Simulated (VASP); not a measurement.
The system is CaS (Oldhamite).

```xyz
2
Lattice="0.0000 2.8430 2.8430 2.8430 0.0000 2.8430 2.8430 2.8430 0.0000" Properties=species:S:1:pos:R:3 pbc="T T T"
Ca    0.0000    0.0000    0.0000
S     2.8430    2.8430    2.8430
```

Base run:

| Item | Value |
| --- | --- |
| Program | VASP 6.6.1 |
| Functional | PBE |
| Potentials or basis | VASP PAW PBE potentials, release 64 (Ca_sv, S) |
| Cutoff | 500 eV |
| k mesh | 8 × 8 × 8 |
| Occupations | fermi-dirac, width 0.05 eV |
| Spin | no spin polarisation |

Its results: band gap on the k mesh 2.35 eV, indirect (least direct gap 3.16 eV); pressure 1.0 GPa.

Problem. The run is repeated on the same cell with these changes: functional from PBE to RPBE; occupations from fermi-dirac, width 0.05 eV to gaussian, width 0.02 eV. What comes out?

Solution. Band gap on the k mesh 2.47 eV, indirect (least direct gap 3.27 eV); pressure 3.2 GPa.

Caveats: the PAW data sets were made with another functional, which shifts forces and pressure a little (some runs).

A k mesh can miss the band edges.

Wall-clock times with 2 atoms in the input: PBE single point, 9.3 s on one MPI rank of Intel Xeon 6975P-C (Granite Rapids); RPBE single point, 34 s on one MPI rank of Intel Xeon 8259CL. Launch command: `mpirun -np 1 vasp_std > vasp.out`. Each time covers all that its run computed. The hosts were shared, so the times are rough.
